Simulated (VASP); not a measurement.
# CNO (P1) in VASP: notebook

The runs below take CNO through single point, with PBE+D3(BJ).

All numbers are computed with VASP 6.6.1; they aren't measurements. Logs are shortened: lines on timing, memory, paths and dates and some standing lists are left out, and cuts for length are marked.

## Step 1: The cell of the first run

The typed cell holds 24 atoms: a = 5.529 Å, b = 5.529 Å, c = 11.500 Å, α = 90.00°, β = 90.00°, γ = 94.80°.

## Step 2: Single point, PBE+D3(BJ)

INCAR reads:

```
  PREC = Accurate
  ENCUT = 520
  EDIFF = 1E-6
  ISMEAR = -1
  SIGMA = 0.05
  LREAL = Auto
  LASPH = True
  NELM = 100
  ALGO = Normal
  ISIF = 2
  LWAVE = False
  LCHARG = False
  GGA = PE
  IVDW = 12
  NBANDS = 78
```

KPOINTS reads:

```
Automatic mesh
0
Gamma
  4 4 2
  0.5 0.5 0.5
```

POSCAR reads:

```
CNO
1.0
    0.0000000000     -4.0699426948     -3.7421829690
    0.0000000000      4.0699426948     -3.7421829690
   11.5004647361      0.0000000000      0.0000000000
C N O
8 8 8
Direct
    0.6840677655      0.4531043170      0.8744951818
    0.2179918039      0.9945680943      0.8922329867
    0.8331070231      0.6050003716      0.3883209159
    0.2644064253      0.0636235000      0.3743271336
    0.3282413685      0.5321484164      0.1111307264
    0.8210353278      0.0307242003      0.1183673905
    0.1883670333      0.3993014528      0.6223133729
    0.7234781990      0.9731232373      0.6119382270
    0.0579042288      0.9244702383      0.9617713070
    0.5189431446      0.4100841180      0.9412950910
    0.8153869548      0.6819823738      0.4872796125
    0.2824979810      0.2058298253      0.4593303072
    0.9667509414      0.0655566802      0.0427260125
    0.4701928491      0.5520038290      0.0309490971
    0.1173098990      0.2552256001      0.5425036416
    0.6757156598      0.8549636382      0.5236504035
    0.8351599440      0.4715327112      0.8020832385
    0.3598986982      0.0113340853      0.8148696783
    0.8166135146      0.5209132823      0.2973105069
    0.2498517377      0.9175171580      0.3043896121
    0.1829970097      0.5413497212      0.1870807006
    0.6651938107      1.0632045743      0.1850188709
    0.2725753595      0.5267607566      0.6920322946
    0.7190010236      0.0927000678      0.6936652721
```

Potentials or basis: VASP PAW PBE potentials, release 64 (C, N, O).

Launch:

```sh
cat potpaw_PBE.64/C/POTCAR potpaw_PBE.64/N/POTCAR potpaw_PBE.64/O/POTCAR > POTCAR
mpirun -np 1 vasp_std > vasp.out
```

OUTCAR:

```text
PREC = Accurate
   ENCUT = 520
   EDIFF = 1E-6
   ISMEAR = -1
   LREAL = Auto
   LASPH = True
   NELM = 100
   ISIF = 2
   GGA = PE
   IVDW = 12
 IVDW          = 12

 ion  position               nearest neighbor table
   1  0.684  0.453  0.874-  17 1.18  10 1.20
   2  0.218  0.995  0.892-  18 1.18   9 1.23
   3  0.833  0.605  0.388-  19 1.15  11 1.22
   4  0.264  0.064  0.374-  20 1.14  12 1.25
   5  0.328  0.532  0.111-  21 1.19  14 1.21
   6  0.821  0.031  0.118-  22 1.18  13 1.19
[... 8 lines left out ...]
  15  0.117  0.255  0.543-   7 1.26  12 1.37
  16  0.676  0.855  0.524-   8 1.22  11 1.35
  17  0.835  0.472  0.802-   1 1.18
  18  0.360  0.011  0.815-   2 1.18
  19  0.817  0.521  0.297-   3 1.15
  20  0.250  0.918  0.304-   4 1.14
  21  0.183  0.541  0.187-   5 1.19
  22  0.665  0.063  0.185-   6 1.18
  23  0.273  0.527  0.692-   7 1.14
  24  0.719  0.093  0.694-   8 1.15

  LATTYP: Found a base centered orthorhombic cell.
 ALAT       =     7.4843659380
 B/A-ratio  =     1.0875851685
 C/A-ratio  =     1.5365984014

  Lattice vectors:

 A1 = (   0.0000000000,  -4.0699426948,  -3.7421829690)
 A2 = (   0.0000000000,   4.0699426948,  -3.7421829690)
 A3 = (  11.5004647361,   0.0000000000,   0.0000000000)

Analysis of symmetry for initial positions (statically):
=====================================================================
 Subroutine PRICEL returns:
 Original cell was already a primitive cell.

 Routine SETGRP: Setting up the symmetry group for a
 base centered orthorhombic supercell.

 Subroutine GETGRP returns: Found  1 space group operations
 (whereof  1 operations were pure point group operations)
 out of a pool of  8 trial point group operations.

The static configuration has the point symmetry C_1 .

Analysis of symmetry for dynamics (positions and initial velocities):
=====================================================================
 Subroutine PRICEL returns:
 Original cell was already a primitive cell.

 Routine SETGRP: Setting up the symmetry group for a
 base centered orthorhombic supercell.

 Subroutine GETGRP returns: Found  1 space group operations
 (whereof  1 operations were pure point group operations)
 out of a pool of  8 trial point group operations.

The dynamic configuration has the point symmetry C_1 .

 Subroutine INISYM returns: Found  1 space group operations
 (whereof  1 operations are pure point group operations),
 and found     1 'primitive' translations

----------------------------------------------------------------------------------------

                                     Primitive cell

  volume of cell :     350.3150

  direct lattice vectors                    reciprocal lattice vectors
     0.000000000 -4.069942695 -3.742182969     0.000000000 -0.122851853 -0.133611853
     0.000000000  4.069942695 -3.742182969     0.000000000  0.122851853 -0.133611853
    11.500464736  0.000000000  0.000000000     0.086953008  0.000000000  0.000000000

  length of vectors
     5.528866693  5.528866693 11.500464736     0.181506763  0.181506763  0.086953008

  position of ions in fractional coordinates (direct lattice)
     0.684067766  0.453104317  0.874495182
     0.217991804  0.994568094  0.892232987
     0.833107023  0.605000372  0.388320916
     0.264406425  0.063623500  0.374327134
     0.328241369  0.532148416  0.111130726
     0.821035328  0.030724200  0.118367390
[... 16 lines left out ...]
     0.272575360  0.526760757  0.692032295
     0.719001024  0.092700068  0.693665272

  ion indices of the primitive-cell ions
   primitive index   ion index
                 1           1
                 2           2
                 3           3
                 4           4
                 5           5
                 6           6
[... 16 lines left out ...]
                23          23
                24          24

----------------------------------------------------------------------------------------

 KPOINTS: Automatic mesh

Automatic generation of k-mesh.
 Grid dimensions read from file:
 generate k-points for:    4    4    2

 Generating k-lattice:

  Cartesian coordinates                     Fractional coordinates (reciprocal lattice)
     0.000000000 -0.030712963 -0.033402963     0.250000000  0.000000000  0.000000000
     0.000000000  0.030712963 -0.033402963     0.000000000  0.250000000  0.000000000
     0.043476504  0.000000000  0.000000000     0.000000000  0.000000000  0.500000000

  Length of vectors
     0.045376691  0.045376691  0.043476504

  Shift w.r.t. Gamma in fractional coordinates (k-lattice)
     0.500000000  0.500000000  0.500000000

 Subroutine IBZKPT returns following result:
 ===========================================

 Found     16 irreducible k-points:

 Following reciprocal coordinates:
            Coordinates               Weight
  0.125000  0.125000  0.250000      2.000000
 -0.125000 -0.125000  0.250000      2.000000
  0.375000  0.125000  0.250000      2.000000
 -0.375000 -0.125000  0.250000      2.000000
  0.125000  0.375000 -0.250000      2.000000
 -0.125000 -0.375000 -0.250000      2.000000
[... 8 lines left out ...]
 -0.375000  0.375000  0.250000      2.000000
  0.375000 -0.375000  0.250000      2.000000
   k-points           NKPTS =     16   k-points in BZ     NKDIM =     16   number of bands    NBANDS=     78
   number of dos      NEDOS =    301   number of ions     NIONS =     24
   total plane-waves  NPLWV = 158760
   dimension x,y,z NGX =    42 NGY =   42 NGZ =   90
   dimension x,y,z NGXF=    84 NGYF=   84 NGZF=  180
   ions per type =               8   8   8
   NGX,Y,Z   is equivalent  to a cutoff of  12.63, 12.63, 13.01 a.u.
   NGXF,Y,Z  is equivalent  to a cutoff of  25.26, 25.26, 26.02 a.u.
 SYSTEM =  unknown system
   PREC   = accura    normal or accurate (medium, high low for compatibility)
   ISTART =      0    job   : 0-new  1-cont  2-samecut
   ICHARG =      2    charge: 1-file 2-atom 10-const
   ISPIN  =      1    spin polarized calculation?
   LNONCOLLINEAR =      F non collinear calculations
   LSORBIT =      F    spin-orbit coupling
   LASPH  =      T    aspherical Exc in radial PAW
   ENCUT  =  520.0 eV  38.22 Ry    6.18 a.u.  10.28 10.28 21.38*2*pi/ulx,y,z
   NELM   =    100;   NELMIN=  2; NELMDL= -5     # of ELM steps
   EDIFF  = 0.1E-05   stopping-criterion for ELM
   LREAL  =      T    real-space projection
   EDIFFG = 0.1E-04   stopping-criterion for IOM
   NSW    =      0    number of steps for IOM
   IBRION =     -1    ionic relax: 0-MD 1-quasi-New 2-CG
   NFREE  =      0    steps in history (QN), initial steepest desc. (CG)
   ISIF   =      2    stress and relaxation
   ISYM   =      2    0-nonsym 1-usesym 2-fastsym
   POTIM  = 0.5000    time-step for ionic-motion
   TEBEG  =    0.0;   TEEND  =   0.0 temperature during run
   PSTRESS=    0.0 pullay stress
   NELECT =     120.0000    total number of electrons
   NUPDOWN=      -1.0000    fix difference up-down
   EMIN   =  10.00;   EMAX   =-10.00  energy-range for DOS
   EFERMI =   0.00;   METHOD = LEGACY
   ISMEAR =    -1;   SIGMA  =   0.05  broadening in eV -4-tet -1-fermi 0-gaus
   EFERMI_NEDOS =   21; number of points for ismear=-14 and -15
   IALGO  =     38    algorithm
   IMIX   =      4    mixing-type and parameters
     AMIX     =   0.40;   BMIX     =  1.00
     AMIX_MAG =   1.60;   BMIX_MAG =  1.00
  volume/ion in A,a.u.               =      14.60        98.50
  Fermi-wavevector in a.u.,A,eV,Ry     =   1.145466  2.164618 17.852112  1.312093
  Thomas-Fermi vector in A             =   2.282155
   LORBIT       =      0    0 simple, 1 ext, 2 COOP (PROOUT), +10 PAW based schemes
   GGA     = PE    functional components
   LHFCALC =     F    Hartree Fock is set to
   AEXX    =    0.0000 exact exchange contribution
   IVDW    =    12    specifies the selected vdW correction
   LEPSILON=     F    determine dielectric tensor
   LRPA    =     F    only Hartree local field effects (RPA)
 non-spin polarized calculation
  energy-cutoff  :      520.00
  volume of cell :      350.31
 maximum number of plane-waves:      9447
 NGX is ok and might be reduce to    42
   NGX = 21   NGY = 21   NGZ = 43

 number of electron     120.0000001 magnetization

 Free energy of the ion-electron system (eV)
  ---------------------------------------------------
  ext. energy  EPLUGINS =         0.00000000
  ---------------------------------------------------
  free energy    TOTEN  =      -181.14863698 eV

  energy without entropy =     -181.14863698  energy(sigma->0) =     -181.14863698

 E-fermi :   0.5028     XC(G=0):  -7.7876

 val. band max:       -0.6811622643   @ k =   0.1250   0.1250   0.2500
 cond. band min:       2.0858439991   @ k =   0.1250  -0.1250   0.2500
 fundamental gap:      2.7670062634
 Fermi energy:         0.5028366951

 k-point     1 :       0.1250    0.1250    0.2500
  band No.  band energies     occupation
      1     -23.9457      2.00000
      2     -23.6120      2.00000
      3     -23.4359      2.00000
      4     -23.3330      2.00000
      5     -23.2191      2.00000
      6     -23.1538      2.00000
[... 64 lines left out ...]
     71       4.6387      0.00000
     72       4.9451      0.00000

 k-point     2 :      -0.1250   -0.1250    0.2500
  band No.  band energies     occupation
      1     -23.9458      2.00000
      2     -23.6120      2.00000
      3     -23.4361      2.00000
      4     -23.3327      2.00000
      5     -23.2195      2.00000
      6     -23.1534      2.00000
[... 64 lines left out ...]
     71       4.6475      0.00000
     72       4.9480      0.00000

 k-point     3 :       0.3750    0.1250    0.2500
  band No.  band energies     occupation
      1     -23.9419      2.00000
      2     -23.6080      2.00000
      3     -23.4353      2.00000
      4     -23.3318      2.00000
      5     -23.2180      2.00000
      6     -23.1593      2.00000
[... 964 lines left out ...]
     71       4.6630      0.00000
     72       5.0068      0.00000

 k-point    16 :       0.3750   -0.3750    0.2500
  band No.  band energies     occupation
      1     -23.9412      2.00000
      2     -23.6066      2.00000
      3     -23.4287      2.00000
      4     -23.3323      2.00000
      5     -23.2218      2.00000
      6     -23.1573      2.00000
[... 64 lines left out ...]
     71       4.7224      0.00000
     72       4.9864      0.00000
 [bands above 72 left out]

------------------------ aborting loop because EDIFF is reached ----------------------------------------

 Edisp (eV)   -1.88761

 E8    (eV) :    -0.4814

  FORCE on cell =-STRESS in cart. coord.  units (eV):
  Direction    XX          YY          ZZ          XY          YZ          ZX
  --------------------------------------------------------------------------------------
  -------------------------------------------------------------------------------------
  Total      17.28822     8.18118    10.07293    11.62390    -0.50125    -2.19366
  in kB      79.06827    37.41692    46.06888    53.16231    -2.29249   -10.03280
  external pressure =       54.18 kB  Pullay stress =        0.00 kB

 VOLUME and BASIS-vectors are now :
 -----------------------------------------------------------------------------
  energy-cutoff  :      520.00
  volume of cell :      350.31
      direct lattice vectors                 reciprocal lattice vectors
     0.000000000 -4.069942695 -3.742182969     0.000000000 -0.122851853 -0.133611853
     0.000000000  4.069942695 -3.742182969     0.000000000  0.122851853 -0.133611853
    11.500464736  0.000000000  0.000000000     0.086953008  0.000000000  0.000000000

 POSITION                                       TOTAL-FORCE (eV/Angst)
 -----------------------------------------------------------------------------------
     10.05710     -0.94001     -4.25551        -1.690680     -1.013831     -1.659310
     10.26109      3.16062     -4.53762        -1.078644     -0.724159      0.008530
      4.46587     -0.92838     -5.38166         2.750030      2.458139     -0.105898
      4.30494     -0.81718     -1.22755         6.268347      3.894885     -2.197824
      1.27806      0.82989     -3.21974         0.559645      0.703564      1.350081
      1.36128     -3.21652     -3.18744         1.140405      1.672107      1.182718
[... 16 lines left out ...]
      7.95869      1.03452     -2.99126         2.790612      1.081519     -2.100209
      7.97747     -2.54901     -3.03753         1.826977      0.701515     -1.190506
 -----------------------------------------------------------------------------------
    total drift:                               -0.020868     -0.008244      0.007347

  FREE ENERGIE OF THE ION-ELECTRON SYSTEM (eV)
  ---------------------------------------------------
  free  energy   TOTEN  =      -183.0362487303 eV

  energy  without entropy=     -183.0362487302  energy(sigma->0) =     -183.03624873
```

Wall time 19 min (1 thread of AMD EPYC (Zen 3), shared host); peak memory 0.51 GiB.

What came out:

- Free energy: -183.0362 eV
- Pressure: 5.4 GPa
- Largest force: 7.700 eV/Å
- Band gap on the k mesh: 2.77 eV (least direct gap 2.81 eV)
- Dispersion energy per atom: -0.079 eV

Forces on the atoms (eV/Å):
```
C   -1.691 -1.014 -1.659
C   -1.079 -0.724  0.009
C    2.750  2.458 -0.106
C    6.268  3.895 -2.198
C    0.560  0.704  1.350
C    1.140  1.672  1.183
C   -4.132 -1.882  2.326
C   -1.283 -0.351  0.962
N   -0.006 -0.138 -0.169
N    1.309  0.639  1.294
N   -0.167 -1.727 -0.246
N   -2.585 -1.650 -0.024
N   -1.607 -1.112 -1.590
N    0.506  0.347 -0.948
N    1.218  0.732 -0.245
N   -0.381  0.272  0.074
O    0.276  0.255 -0.147
O    0.660  0.442  0.868
O   -2.840 -1.253  1.254
O   -3.467 -2.094  1.574
O   -0.931 -1.177 -0.720
O    0.863 -0.077  0.450
O    2.791  1.082 -2.100
O    1.827  0.702 -1.191
```

Levels at points of the mesh, in eV from the valence-band top:
| k point | band 56 | band 57 | band 58 | band 59 | band 60 | band 61 | band 62 | band 63 | band 64 | band 65 |
| --- | --- | --- | --- | --- | --- | --- | --- | --- | --- | --- |
| (0.12, 0.12, 0.25) | -0.89 | -0.80 | -0.48 | -0.18 | 0.00 | 2.84 | 3.06 | 3.47 | 3.60 | 3.67 |

Caveat: the cell stands under pressure; the atoms stand as in a frame of molecular dynamics; a shifted mesh leaves out Γ, where band edges can lie; forces of over 1 eV/Å act on the atoms, so gaps and moduli don't describe the material at rest. A k mesh can miss the band edges.

## Step 3: Single point, PBE+D3(BJ)

INCAR reads:

```
  ALGO = Normal
  EDIFF = 1E-6
  ENCUT = 520
  GGA = PE
  ISIF = 2
  ISMEAR = -1
  IVDW = 12
  LASPH = True
  LCHARG = False
  LREAL = Auto
  LWAVE = False
  NBANDS = 78
  NELM = 80
  PREC = Accurate
  SIGMA = 0.0948
```

KPOINTS is that of step 2.

POSCAR reads:

```
CNO
1.0
    0.0000000000     -4.1102417780     -3.7792366953
    0.0000000000      4.1102417780     -3.7792366953
   11.6143381293      0.0000000000      0.0000000000
C N O
8 8 8
Direct
    0.6658613179      0.4836316486      0.8699008835
    0.1409455805      0.9896739981      0.8921530340
    0.8013917057      0.5944700583      0.3751734237
    0.2401027844      0.0821641436      0.3957808830
    0.2735808857      0.5452529820      0.0775418272
    0.8463381758      0.0573429840      0.1430186535
    0.3278703999      0.4476893854      0.6471745455
    0.6995459139      0.9758715077      0.5801123512
    0.0841959235      0.9539639793      0.9883363023
    0.5427334724      0.3993263368      0.9507819453
    0.8375149582      0.7391343709      0.4536769071
    0.2540357507      0.2728404839      0.4590916797
    1.0191642096      0.1062463807      0.0741583369
    0.4664089987      0.5755553760      0.0254996020
    0.2448592692      0.3220462127      0.5666709482
    0.6319715264      0.8377990776      0.4986389182
    0.8446787029      0.5232954191      0.8088270632
    0.2005017968     -0.0052427909      0.7951383796
    0.7923969767      0.4326758021      0.3125610740
    0.1943715723      0.9067695669      0.3398928941
    0.1138052112      0.5933225015      0.1380717508
    0.6700433947      1.0697658657      0.1937770345
    0.3994208984      0.4809822804      0.7435704819
    0.7520408450      0.0715005870      0.6697430291
```

Potentials or basis: VASP PAW PBE potentials, release 64 (C, N, O).

Launch:

```sh
cat potpaw_PBE.64/C/POTCAR potpaw_PBE.64/N/POTCAR potpaw_PBE.64/O/POTCAR > POTCAR
mpirun -np 1 vasp_std > vasp.out
```

It took 19 min on 1 thread of Intel Xeon (Emerald Rapids), shared host; peak memory 0.54 GiB.

Results (log left out):

| Item | Value |
| --- | --- |
| Free energy | -181.9444 eV |
| Pressure | 1.0 GPa |
| Largest force | 6.079 eV/Å |
| Band gap on the k mesh | 2.77 eV (least direct gap 2.80 eV) |
| Dispersion energy per atom | -0.076 eV |

Forces on the atoms (eV/Å):
```
C   -1.631 -4.072 -3.613
C   -3.212 -0.178 -1.192
C    0.754 -0.122  0.150
C    3.920  2.308 -1.696
C    1.126  1.426 -0.564
C   -3.541 -1.520 -1.999
C   -1.212 -1.630  1.517
C    2.273 -0.138 -0.044
N    4.480  1.001  1.234
N    0.481  0.694 -0.408
N    0.181  0.639  0.360
N   -5.271 -2.255  2.023
N    0.866  0.020  1.148
N   -0.226 -0.639  0.985
N    2.852  0.300 -0.652
N    1.050  0.496 -1.282
O    1.814  2.084  2.519
O   -0.990 -0.352 -0.197
O   -1.278 -0.690  0.574
O   -0.649  0.182 -1.552
O   -0.096 -0.564  0.246
O    1.638  0.839  1.445
O   -1.291  1.876  0.170
O   -2.040  0.295  0.828
```

Stress tensor (GPa, compression positive):
```
 3.14  0.08  1.60
 0.08  0.60  0.78
 1.60  0.78 -0.78
```

Levels at points of the mesh, in eV from the valence-band top:
```
           k point  band 57  band 58  band 59  band 60  band 61  band 62  band 63  band 64
(0.12, 0.12, 0.25)    -0.51    -0.34    -0.25     0.00     2.81     3.09     3.31     3.50
```

Caveat: the atoms stand as in a frame of molecular dynamics; a shifted mesh leaves out Γ, where band edges can lie; forces of over 1 eV/Å act on the atoms, so gaps and moduli don't describe the material at rest.
